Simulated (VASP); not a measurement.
# CoSi2 (Fm-3m) in VASP: further runs, part 3 of 3

VASP 6.6.1.

### Step 4. Single point, PBEsol (11.37 Å³/atom)

This run uses another cell than the first one, of 11.37 Å³/atom.

INCAR

```
SYSTEM = CoSi2
PREC     = Accurate       ! precision mode
ENCUT    = 520            ! plane-wave cutoff, eV
EDIFF    = 1E-6           ! SCF threshold, eV
ISMEAR   = 0              ! smearing method
SIGMA    = 0.1            ! smearing width, eV
LREAL    = .False.        ! projectors in reciprocal space
LASPH    = .True.         ! aspherical terms in the spheres
NELM     = 100            ! most SCF steps
ALGO     = Normal         ! electronic algorithm
ISIF     = 2              ! what is computed and relaxed
LWAVE    = .False.        ! write WAVECAR
LCHARG   = .False.        ! write CHGCAR
GGA      = PS             ! functional
NBANDS   = 16             ! bands
```

KPOINTS

```
regular mesh
0
Gamma
  14 14 14
  0 0 0
```

POSCAR

```
CoSi2
1.0
    0.0000000000      2.5740334535      2.5740334535
    2.5740334535      0.0000000000      2.5740334535
    2.5740334535      2.5740334535      0.0000000000
Co Si
1 2
Direct
    0.0000000000      0.0000000000      0.0000000000
    0.2500000000      0.2500000000      0.2500000000
    0.7500000000      0.7500000000      0.7500000000
```

Potentials or basis: VASP PAW PBE potentials, release 64 (Co, Si).

Run with:

```sh
$ cat potpaw_PBE.64/Co/POTCAR potpaw_PBE.64/Si/POTCAR > POTCAR
$ mpirun -np 1 vasp_std > vasp.out
```

OUTCAR:

```text
SYSTEM = CoSi2
   PREC = Accurate
   ENCUT = 520
   EDIFF = 1E-6
   ISMEAR = 0
   LREAL = .False.
   LASPH = .True.
   NELM = 100
   ISIF = 2
   GGA = PS

 ion  position               nearest neighbor table
   1  0.000  0.000  0.000-   3 2.23   3 2.23   3 2.23   2 2.23   2 2.23   2 2.23   3 2.23   2 2.23

   2  0.250  0.250  0.250-   1 2.23   1 2.23   1 2.23   1 2.23   3 2.57   3 2.57   3 2.57   3 2.57
                             3 2.57   3 2.57
   3  0.750  0.750  0.750-   1 2.23   1 2.23   1 2.23   1 2.23   2 2.57   2 2.57   2 2.57   2 2.57
                             2 2.57   2 2.57

  LATTYP: Found a face centered cubic cell.
 ALAT       =     5.1480669070

  Lattice vectors:

 A1 = (   0.0000000000,   2.5740334535,   2.5740334535)
 A2 = (   2.5740334535,   0.0000000000,   2.5740334535)
 A3 = (   2.5740334535,   2.5740334535,   0.0000000000)

Analysis of symmetry for initial positions (statically):
=====================================================================
 Subroutine PRICEL returns:
 Original cell was already a primitive cell.

 Routine SETGRP: Setting up the symmetry group for a
 face centered cubic supercell.

 Subroutine GETGRP returns: Found 48 space group operations
 (whereof 48 operations were pure point group operations)
 out of a pool of 48 trial point group operations.

The static configuration has the point symmetry O_h .

Analysis of symmetry for dynamics (positions and initial velocities):
=====================================================================
 Subroutine PRICEL returns:
 Original cell was already a primitive cell.

 Routine SETGRP: Setting up the symmetry group for a
 face centered cubic supercell.

 Subroutine GETGRP returns: Found 48 space group operations
 (whereof 48 operations were pure point group operations)
 out of a pool of 48 trial point group operations.

The dynamic configuration has the point symmetry O_h .

 Subroutine INISYM returns: Found 48 space group operations
 (whereof 48 operations are pure point group operations),
 and found     1 'primitive' translations

----------------------------------------------------------------------------------------

                                     Primitive cell

  volume of cell :      34.1093

  direct lattice vectors                    reciprocal lattice vectors
     0.000000000  2.574033453  2.574033453    -0.194247670  0.194247670  0.194247670
     2.574033453  0.000000000  2.574033453     0.194247670 -0.194247670  0.194247670
     2.574033453  2.574033453  0.000000000     0.194247670  0.194247670 -0.194247670

  length of vectors
     3.640233020  3.640233020  3.640233020     0.336446833  0.336446833  0.336446833

  position of ions in fractional coordinates (direct lattice)
     0.000000000  0.000000000  0.000000000
     0.250000000  0.250000000  0.250000000
     0.750000000  0.750000000  0.750000000

  ion indices of the primitive-cell ions
   primitive index   ion index
                 1           1
                 2           2
                 3           3

----------------------------------------------------------------------------------------

 KPOINTS: regular mesh

Automatic generation of k-mesh.
 Grid dimensions read from file:
 generate k-points for:   14   14   14

 Generating k-lattice:

  Cartesian coordinates                     Fractional coordinates (reciprocal lattice)
    -0.013874834  0.013874834  0.013874834     0.071428571  0.000000000  0.000000000
     0.013874834 -0.013874834  0.013874834     0.000000000  0.071428571  0.000000000
     0.013874834  0.013874834 -0.013874834     0.000000000  0.000000000  0.071428571

  Length of vectors
     0.024031917  0.024031917  0.024031917

  Shift w.r.t. Gamma in fractional coordinates (k-lattice)
     0.000000000  0.000000000  0.000000000

 Subroutine IBZKPT returns following result:
 ===========================================

 Found    104 irreducible k-points:

 Following reciprocal coordinates:
            Coordinates               Weight
  0.000000  0.000000  0.000000      1.000000
  0.071429  0.000000  0.000000      8.000000
  0.142857  0.000000  0.000000      8.000000
  0.214286  0.000000  0.000000      8.000000
  0.285714  0.000000  0.000000      8.000000
  0.357143  0.000000  0.000000      8.000000
[... 16 lines left out ...]
  0.214286  0.142857  0.000000     24.000000
  0.285714  0.142857  0.000000     24.000000
 [... further k-points ...]
   k-points           NKPTS =    104   k-points in BZ     NKDIM =    104   number of bands    NBANDS=     16
   number of dos      NEDOS =    301   number of ions     NIONS =      3
   total plane-waves  NPLWV =  21952
   dimension x,y,z NGX =    28 NGY =   28 NGZ =   28
   dimension x,y,z NGXF=    56 NGYF=   56 NGZF=   56
   ions per type =               1   2
   NGX,Y,Z   is equivalent  to a cutoff of  12.79, 12.79, 12.79 a.u.
   NGXF,Y,Z  is equivalent  to a cutoff of  25.57, 25.57, 25.57 a.u.
 SYSTEM =  CoSi2
   PREC   = accura    normal or accurate (medium, high low for compatibility)
   ISTART =      0    job   : 0-new  1-cont  2-samecut
   ICHARG =      2    charge: 1-file 2-atom 10-const
   ISPIN  =      1    spin polarized calculation?
   LNONCOLLINEAR =      F non collinear calculations
   LSORBIT =      F    spin-orbit coupling
   LASPH  =      T    aspherical Exc in radial PAW
   ENCUT  =  520.0 eV  38.22 Ry    6.18 a.u.   6.77  6.77  6.77*2*pi/ulx,y,z
   NELM   =    100;   NELMIN=  2; NELMDL= -5     # of ELM steps
   EDIFF  = 0.1E-05   stopping-criterion for ELM
   LREAL  =      F    real-space projection
   EDIFFG = 0.1E-04   stopping-criterion for IOM
   NSW    =      0    number of steps for IOM
   IBRION =     -1    ionic relax: 0-MD 1-quasi-New 2-CG
   NFREE  =      0    steps in history (QN), initial steepest desc. (CG)
   ISIF   =      2    stress and relaxation
   ISYM   =      2    0-nonsym 1-usesym 2-fastsym
   POTIM  = 0.5000    time-step for ionic-motion
   TEBEG  =    0.0;   TEEND  =   0.0 temperature during run
   PSTRESS=    0.0 pullay stress
   NELECT =      17.0000    total number of electrons
   NUPDOWN=      -1.0000    fix difference up-down
   EMIN   =  10.00;   EMAX   =-10.00  energy-range for DOS
   EFERMI =   0.00;   METHOD = LEGACY
   ISMEAR =     0;   SIGMA  =   0.10  broadening in eV -4-tet -1-fermi 0-gaus
   EFERMI_NEDOS =   21; number of points for ismear=-14 and -15
   IALGO  =     38    algorithm
   IMIX   =      4    mixing-type and parameters
     AMIX     =   0.40;   BMIX     =  1.00
     AMIX_MAG =   1.60;   BMIX_MAG =  1.00
  volume/ion in A,a.u.               =      11.37        76.73
  Fermi-wavevector in a.u.,A,eV,Ry     =   1.297977  2.452821 22.922333  1.684744
  Thomas-Fermi vector in A             =   2.429335
   LORBIT       =      0    0 simple, 1 ext, 2 COOP (PROOUT), +10 PAW based schemes
   GGA     = PS    functional components
   LHFCALC =     F    Hartree Fock is set to
   AEXX    =    0.0000 exact exchange contribution
   IVDW    =     0    specifies the selected vdW correction
   LEPSILON=     F    determine dielectric tensor
   LRPA    =     F    only Hartree local field effects (RPA)
 non-spin polarized calculation
 Gauss-broadening in eV      SIGMA  =   0.10
  energy-cutoff  :      520.00
  volume of cell :       34.11
 maximum number of plane-waves:       941
   NGX = 13   NGY = 13   NGZ = 13

 number of electron      16.9999994 magnetization

 Free energy of the ion-electron system (eV)
  ---------------------------------------------------
  ext. energy  EPLUGINS =         0.00000000
  ---------------------------------------------------
  free energy    TOTEN  =       -20.76263959 eV

  energy without entropy =      -20.75774321  energy(sigma->0) =      -20.76019140

 E-fermi :  11.7003     XC(G=0): -12.4082

 val. band max:       11.6918745684   @ k =   0.3571   0.0714   0.0000
 cond. band min:      11.7151891251   @ k =   0.4286   0.2143   0.0714
 fundamental gap:      0.0233145567
 Fermi energy:        11.7003279955

 k-point     1 :       0.0000    0.0000    0.0000
  band No.  band energies     occupation
      1      -2.3934      2.00000
      2       7.0336      2.00000
      3       7.0336      2.00000
      4       7.0336      2.00000
      5       9.3427      2.00000
      6       9.3427      2.00000
[... 433 lines left out ...]
      3       7.2095      2.00000
      4       7.2709      2.00000
      5       8.4552      2.00000
      6       9.5651      2.00000
[... 8 lines left out ...]
     15      20.5127      0.00000
     16      20.9729      0.00000

 [... further k-points ...]

------------------------ aborting loop because EDIFF is reached ----------------------------------------

  FORCE on cell =-STRESS in cart. coord.  units (eV):
  Direction    XX          YY          ZZ          XY          YZ          ZX
  --------------------------------------------------------------------------------------
  -------------------------------------------------------------------------------------
  Total        4.8466382      4.8466382      4.8466382     -0.0000000     -0.0000000     -0.0000000
  in kB      227.6557505    227.6557505    227.6557505     -0.0000000     -0.0000000     -0.0000000
  external PRESSURE =     227.6557505 kB  Pullay stress =       0.0000000 kB

 VOLUME and BASIS-vectors are now :
 -----------------------------------------------------------------------------
  energy-cutoff  :      520.00
  volume of cell :       34.11
      direct lattice vectors                 reciprocal lattice vectors
     0.000000000  2.574033453  2.574033453    -0.194247670  0.194247670  0.194247670
     2.574033453  0.000000000  2.574033453     0.194247670 -0.194247670  0.194247670
     2.574033453  2.574033453  0.000000000     0.194247670  0.194247670 -0.194247670

 POSITION                                       TOTAL-FORCE (eV/Angst)
 -----------------------------------------------------------------------------------
      0.00000      0.00000      0.00000         0.000000     -0.000000      0.000000
      1.28702      1.28702      1.28702        -0.000000     -0.000000     -0.000000
      3.86105      3.86105      3.86105         0.000000      0.000000      0.000000
 -----------------------------------------------------------------------------------
    total drift:                               -0.000000     -0.000000      0.000000

  FREE ENERGIE OF THE ION-ELECTRON SYSTEM (eV)
  ---------------------------------------------------
  free  energy   TOTEN  =       -20.7626395892 eV

  energy  without entropy=      -20.7577432074  energy(sigma->0) =      -20.76019140
```

It took 42 s on 1 thread of AMD EPYC 9R14 (Zen 4), shared host; peak memory 0.16 GiB.

What came out:

```yaml
Free_energy: -20.7626 eV
Pressure: 22.8 GPa
Band_gap_on_the_k_mesh: zero (an odd number of electrons rules out a gap without spin polarisation)
```

Levels at points of the mesh, in eV from the Fermi level:
```
           k point  band 7  band 8  band 9  band 10  band 11  band 12
(0.00, 0.00, 0.00)    2.02    3.42    3.42     3.42     3.91     3.91
(0.50, 0.00, 0.00)   -2.01   -0.53   -0.53     3.02     3.78     3.78
(0.50, 0.50, 0.00)   -2.34   -2.31   -1.64     2.09     2.92     8.69
```

Caveat: the cell stands under pressure; the PAW data sets were made with another functional, which shifts forces and pressure a little; the run has no spin polarisation. Spin polarisation is off, so any magnetic state and its effect on volume and gap are missing.

### Step 5. Single point, PBEsol (11.74 Å³/atom)

This run uses another cell than the first one, of 11.74 Å³/atom.

INCAR

```
SYSTEM = CoSi2
  PREC = Accurate
  ENCUT = 520
  EDIFF = 1E-7
  ISMEAR = 0
  SIGMA = 0.1
  LREAL = .False.
  LASPH = .True.
  NELM = 100
  ALGO = Normal
  ISIF = 2
  LWAVE = .False.
  LCHARG = .True.
  GGA = PS
  LELF = .True.
  LVHAR = .True.
  NBANDS = 16
```

KPOINTS

```
Automatic mesh
0
Gamma
  14 14 14
  0 0 0
```

POSCAR

```
CoSi2
1.0
    0.0000000000      2.6020142701      2.6020142701
    2.6020142701      0.0000000000      2.6020142701
    2.6020142701      2.6020142701      0.0000000000
Co Si
1 2
Direct
    0.0000000000      0.0000000000      0.0000000000
    0.2500000000      0.2500000000      0.2500000000
    0.7500000000      0.7500000000      0.7500000000
```

Run with:

```sh
$ cat potpaw_PBE.64/Co/POTCAR potpaw_PBE.64/Si/POTCAR > POTCAR
$ mpirun -np 1 vasp_std > vasp.out
```

Wall time 43 s (1 thread of AMD EPYC 9R14 (Zen 4), shared host); peak memory 0.16 GiB.

Results (log left out):

```yaml
Free_energy: -20.8909 eV
Pressure: 14.0 GPa
Band_gap_on_the_k_mesh: zero (an odd number of electrons rules out a gap without spin polarisation)
```

Levels at points of the mesh, in eV from the Fermi level:
| k point | band 7 | band 8 | band 9 | band 10 | band 11 | band 12 |
| --- | --- | --- | --- | --- | --- | --- |
| (0.00, 0.00, 0.00) | 1.66 | 3.42 | 3.42 | 3.42 | 3.77 | 3.77 |
| (0.50, 0.00, 0.00) | -1.90 | -0.52 | -0.52 | 2.92 | 3.67 | 3.67 |
| (0.50, 0.50, 0.00) | -2.24 | -2.21 | -1.55 | 1.94 | 2.90 | 8.66 |

Caveat: the cell stands under pressure; the PAW data sets were made with another functional, which shifts forces and pressure a little; the run has no spin polarisation. Spin polarisation is off, so any magnetic state and its effect on volume and gap are missing.

### Step 6. Single point, PBEsol (12.12 Å³/atom)

This run uses another cell than the first one, of 12.12 Å³/atom.

INCAR

```
SYSTEM = CoSi2
  PREC = Accurate
  ENCUT = 520
  EDIFF = 1E-6
  ISMEAR = 0
  SIGMA = 0.1
  LREAL = .FALSE.
  LASPH = .TRUE.
  NELM = 60
  ALGO = Normal
  ISIF = 2
  LWAVE = .FALSE.
  LCHARG = .TRUE.
  GGA = PS
  LELF = .TRUE.
  LVHAR = .TRUE.
  NBANDS = 16
```

KPOINTS

```
Automatic mesh
0
G
  14 14 14
  0 0 0
```

POSCAR

```
CoSi2
1.0
    0.0000000000      2.6294059069      2.6294059069
    2.6294059069      0.0000000000      2.6294059069
    2.6294059069      2.6294059069      0.0000000000
Co Si
1 2
Direct
    0.0000000000      0.0000000000      0.0000000000
    0.2500000000      0.2500000000      0.2500000000
    0.7500000000      0.7500000000      0.7500000000
```

Potentials or basis: VASP PAW PBE potentials, release 64 (Co, Si).

Run with:

```sh
$ cat potpaw_PBE.64/Co/POTCAR potpaw_PBE.64/Si/POTCAR > POTCAR
$ mpirun -np 1 vasp_std > vasp.out
```

It took 38 s on 1 thread of AMD EPYC 9R14 (Zen 4), shared host; peak memory 0.16 GiB.

Results (log left out):

- Free energy: -20.9619 eV
- Pressure: 6.5 GPa
- Band gap on the k mesh: zero (an odd number of electrons rules out a gap without spin polarisation)

Levels at points of the mesh, in eV from the Fermi level:
| k point | band 5 | band 6 | band 7 | band 8 | band 9 | band 10 | band 11 | band 12 | band 13 | band 14 |
| --- | --- | --- | --- | --- | --- | --- | --- | --- | --- | --- |
| (0.00, 0.00, 0.00) | -2.11 | -2.11 | 1.33 | 3.42 | 3.42 | 3.42 | 3.64 | 3.64 | 3.64 | 5.89 |
| (0.50, 0.00, 0.00) | -2.34 | -1.80 | -1.80 | -0.51 | -0.51 | 2.82 | 3.57 | 3.57 | 4.82 | 10.59 |
| (0.50, 0.50, 0.00) | -3.83 | -2.15 | -2.15 | -2.11 | -1.47 | 1.80 | 2.89 | 8.63 | 10.14 | 10.14 |

Caveat: the cell stands under pressure; the PAW data sets were made with another functional, which shifts forces and pressure a little; the run has no spin polarisation. Spin polarisation is off, so any magnetic state and its effect on volume and gap are missing.

### Step 7. The runs side by side

```tsv
cell	gap on the mesh (eV)	pressure (GPa)
a = 3.756 Å, angles 60.0°, 3 atoms	none	0.0
a = 3.600 Å, angles 60.0°, 3 atoms	none	33.2
a = 3.640 Å, angles 60.0°, 3 atoms	none	22.8
a = 3.680 Å, angles 60.0°, 3 atoms	none	14.0
a = 3.719 Å, angles 60.0°, 3 atoms	none	6.5
```

Alike in all rows: task single point; level PBEsol; potentials or basis VASP PAW PBE potentials, release 64 (Co, Si); no spin polarisation; k mesh 14 × 14 × 14; cutoff (eV) 520; smearing gaussian 0.1 eV.

Caveats: the PAW data sets were made with another functional, which shifts forces and pressure a little; the run has no spin polarisation; the cell stands under pressure (at least some runs).

Absolute energies hang on the potentials; compare differences alone.
